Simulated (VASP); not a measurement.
# Cu (Fm-3m) in VASP: single point with PBE

Aim: the single point of Cu with PBE.

All numbers are computed with VASP 6.6.1; they aren't measurements. Logs are shortened: lines on timing, memory, paths and dates and some standing lists are left out, and cuts for length are marked.

## 1. The cell of the first run

Symmetry: Fm-3m, No. 225, cubic system. The conventional cell has a = 3.629 Å, b = 3.629 Å, c = 3.629 Å, α = 90.00°, β = 90.00°, γ = 90.00°. Cu (site symmetry m-3m) has 12 Cu at 2.57 Å within 3.4 Å.

## 2. Single point, PBE

Input file INCAR:

```
PREC     = Accurate       # precision mode
ENCUT    = 600            # plane-wave cutoff, eV
EDIFF    = 1E-6           # SCF threshold, eV
ISMEAR   = 0              # smearing method
SIGMA    = 0.1            # smearing width, eV
LREAL    = F              # projectors in reciprocal space
LASPH    = T              # aspherical terms in the spheres
NELM     = 120            # most SCF steps
ALGO     = Normal         # electronic algorithm
ISIF     = 2              # what is computed and relaxed
LWAVE    = F              # write WAVECAR
LCHARG   = F              # write CHGCAR
GGA      = PE             # functional
NBANDS   = 12             # bands
GGA_COMPAT= F
```

Input file KPOINTS:

```
regular mesh
0
Gamma
  20 20 20
```

Input file POSCAR:

```
Cu
1.0
    0.0000000000      1.8143713336      1.8143713336
    1.8143713336      0.0000000000      1.8143713336
    1.8143713336      1.8143713336      0.0000000000
Cu
1
Direct
    0.0000000000      0.0000000000      0.0000000000
```

Potentials or basis: VASP PAW PBE potentials, release 64 (Cu).

Command:

```
cat potpaw_PBE.64/Cu/POTCAR > POTCAR
mpirun -np 1 vasp_std > vasp.out
```

OUTCAR:

```text
PREC = Accurate
   ENCUT = 600
   EDIFF = 1E-6
   ISMEAR = 0
   LREAL = F
   LASPH = T
   NELM = 120
   ISIF = 2
   GGA = PE

 ion  position               nearest neighbor table
   1  0.000  0.000  0.000-

  LATTYP: Found a face centered cubic cell.
 ALAT       =     3.6287426672

  Lattice vectors:

 A1 = (   0.0000000000,   1.8143713336,   1.8143713336)
 A2 = (   1.8143713336,   0.0000000000,   1.8143713336)
 A3 = (   1.8143713336,   1.8143713336,   0.0000000000)

Analysis of symmetry for initial positions (statically):
=====================================================================
 Subroutine PRICEL returns:
 Original cell was already a primitive cell.

 Routine SETGRP: Setting up the symmetry group for a
 face centered cubic supercell.

 Subroutine GETGRP returns: Found 48 space group operations
 (whereof 48 operations were pure point group operations)
 out of a pool of 48 trial point group operations.

The static configuration has the point symmetry O_h .

Analysis of symmetry for dynamics (positions and initial velocities):
=====================================================================
 Subroutine PRICEL returns:
 Original cell was already a primitive cell.

 Routine SETGRP: Setting up the symmetry group for a
 face centered cubic supercell.

 Subroutine GETGRP returns: Found 48 space group operations
 (whereof 48 operations were pure point group operations)
 out of a pool of 48 trial point group operations.

The dynamic configuration has the point symmetry O_h .

 Subroutine INISYM returns: Found 48 space group operations
 (whereof 48 operations are pure point group operations),
 and found     1 'primitive' translations

----------------------------------------------------------------------------------------

                                     Primitive cell

  volume of cell :      11.9456

  direct lattice vectors                    reciprocal lattice vectors
     0.000000000  1.814371334  1.814371334    -0.275577546  0.275577546  0.275577546
     1.814371334  0.000000000  1.814371334     0.275577546 -0.275577546  0.275577546
     1.814371334  1.814371334  0.000000000     0.275577546  0.275577546 -0.275577546

  length of vectors
     2.565908547  2.565908547  2.565908547     0.477314311  0.477314311  0.477314311

  position of ions in fractional coordinates (direct lattice)
     0.000000000  0.000000000  0.000000000
[... 81 lines left out ...]
   NFREE  =      0    steps in history (QN), initial steepest desc. (CG)
   ISIF   =      2    stress and relaxation
   ISYM   =      2    0-nonsym 1-usesym 2-fastsym
   POTIM  = 0.5000    time-step for ionic-motion
   TEBEG  =    0.0;   TEEND  =   0.0 temperature during run
   PSTRESS=    0.0 pullay stress
   NELECT =      11.0000    total number of electrons
   NUPDOWN=      -1.0000    fix difference up-down
   EMIN   =  10.00;   EMAX   =-10.00  energy-range for DOS
   EFERMI =   0.00;   METHOD = LEGACY
   ISMEAR =     0;   SIGMA  =   0.10  broadening in eV -4-tet -1-fermi 0-gaus
   EFERMI_NEDOS =   21; number of points for ismear=-14 and -15
   IALGO  =     38    algorithm
   IMIX   =      4    mixing-type and parameters
     AMIX     =   0.40;   BMIX     =  1.00
     AMIX_MAG =   1.60;   BMIX_MAG =  1.00
  volume/ion in A,a.u.               =      11.95        80.61
  Fermi-wavevector in a.u.,A,eV,Ry     =   1.592708  3.009782 34.514163  2.536719
  Thomas-Fermi vector in A             =   2.691051
   LORBIT       =      0    0 simple, 1 ext, 2 COOP (PROOUT), +10 PAW based schemes
   GGA     = PE    functional components
   LHFCALC =     F    Hartree Fock is set to
   AEXX    =    0.0000 exact exchange contribution
   IVDW    =     0    specifies the selected vdW correction
   LEPSILON=     F    determine dielectric tensor
   LRPA    =     F    only Hartree local field effects (RPA)
 non-spin polarized calculation
 Gauss-broadening in eV      SIGMA  =   0.10
  energy-cutoff  :      600.00
  volume of cell :       11.95
 maximum number of plane-waves:       415
   NGX = 11   NGY = 11   NGZ = 11

 number of electron      10.9999998 magnetization

 Free energy of the ion-electron system (eV)
  ---------------------------------------------------
  ext. energy  EPLUGINS =         0.00000000
  ---------------------------------------------------
  free energy    TOTEN  =        -3.72938203 eV

  energy without entropy =       -3.72804985  energy(sigma->0) =       -3.72871594

 E-fermi :   7.4187     XC(G=0): -12.6598

 val. band max:        7.4002393436   @ k =   0.5000   0.2500   0.1000
 cond. band min:       7.4660628970   @ k =   0.5000   0.3500   0.1500
 fundamental gap:      0.0658235534
 Fermi energy:         7.4187261249

 k-point     1 :       0.0000    0.0000    0.0000
  band No.  band energies     occupation
      1      -1.8196      2.00000
      2       4.4544      2.00000
      3       4.4544      2.00000
      4       4.4544      2.00000
      5       5.2620      2.00000
      6       5.2620      2.00000
      7      29.9479      0.00000
      8      32.5043      0.00000
      9      32.5043      0.00000
     10      32.5043      0.00000
     11      34.9877      0.00000
     12      34.9877      0.00000
[... 331 lines left out ...]
 k-point    24 :      -0.3500    0.0500    0.0000
  band No.  band energies     occupation
      1       1.9711      2.00000
      2       4.4804      2.00000
      3       4.5195      2.00000
      4       4.6554      2.00000
      5       5.5723      2.00000
      6       5.8513      2.00000
      7      14.6595      0.00000
      8      27.1079      0.00000
      9      29.5042      0.00000
     10      30.4189      0.00000
     11      32.7482      0.00000
     12      34.4706      0.00000

 [... further k-points ...]

------------------------ aborting loop because EDIFF is reached ----------------------------------------

  FORCE on cell =-STRESS in cart. coord.  units (eV):
  Direction    XX          YY          ZZ          XY          YZ          ZX
  --------------------------------------------------------------------------------------
  -------------------------------------------------------------------------------------
  Total        0.0560381      0.0560381      0.0560381      0.0000000     -0.0000000      0.0000000
  in kB        7.5159754      7.5159754      7.5159754      0.0000000     -0.0000000      0.0000000
  external PRESSURE =       7.5159754 kB  Pullay stress =       0.0000000 kB

 VOLUME and BASIS-vectors are now :
 -----------------------------------------------------------------------------
  energy-cutoff  :      600.00
  volume of cell :       11.95
      direct lattice vectors                 reciprocal lattice vectors
     0.000000000  1.814371334  1.814371334    -0.275577546  0.275577546  0.275577546
     1.814371334  0.000000000  1.814371334     0.275577546 -0.275577546  0.275577546
     1.814371334  1.814371334  0.000000000     0.275577546  0.275577546 -0.275577546

 POSITION                                       TOTAL-FORCE (eV/Angst)
 -----------------------------------------------------------------------------------
      0.00000      0.00000      0.00000        -0.000000      0.000000     -0.000000
 -----------------------------------------------------------------------------------
    total drift:                                0.000000      0.000000      0.000000

  FREE ENERGIE OF THE ION-ELECTRON SYSTEM (eV)
  ---------------------------------------------------
  free  energy   TOTEN  =        -3.7293820253 eV

  energy  without entropy=       -3.7280498524  energy(sigma->0) =       -3.72871594
```

Wall time 29 s (1 thread of Intel Xeon 8481C, shared host); peak memory 0.16 GiB.

Results:

* Free energy: -3.7294 eV
* Pressure: 0.8 GPa
* Band gap on the k mesh: zero (an odd number of electrons rules out a gap without spin polarisation)

Levels at points of the mesh, in eV from the Fermi level:
| k point | band 2 | band 3 | band 4 | band 5 | band 6 | band 7 | band 8 | band 9 | band 10 | band 11 |
| --- | --- | --- | --- | --- | --- | --- | --- | --- | --- | --- |
| (0.00, 0.00, 0.00) | -2.96 | -2.96 | -2.96 | -2.16 | -2.16 | 22.53 | 25.09 | 25.09 | 25.09 | 27.57 |
| (0.50, 0.00, 0.00) | -3.00 | -3.00 | -1.60 | -1.60 | -0.94 | 3.73 | 21.03 | 21.92 | 21.92 | 24.94 |
| (0.50, 0.50, 0.00) | -4.33 | -1.62 | -1.46 | -1.46 | 1.53 | 7.06 | 13.02 | 13.02 | 17.49 | 20.10 |

The gap in the log of VASP goes by the Fermi energy; the results here count the filled bands.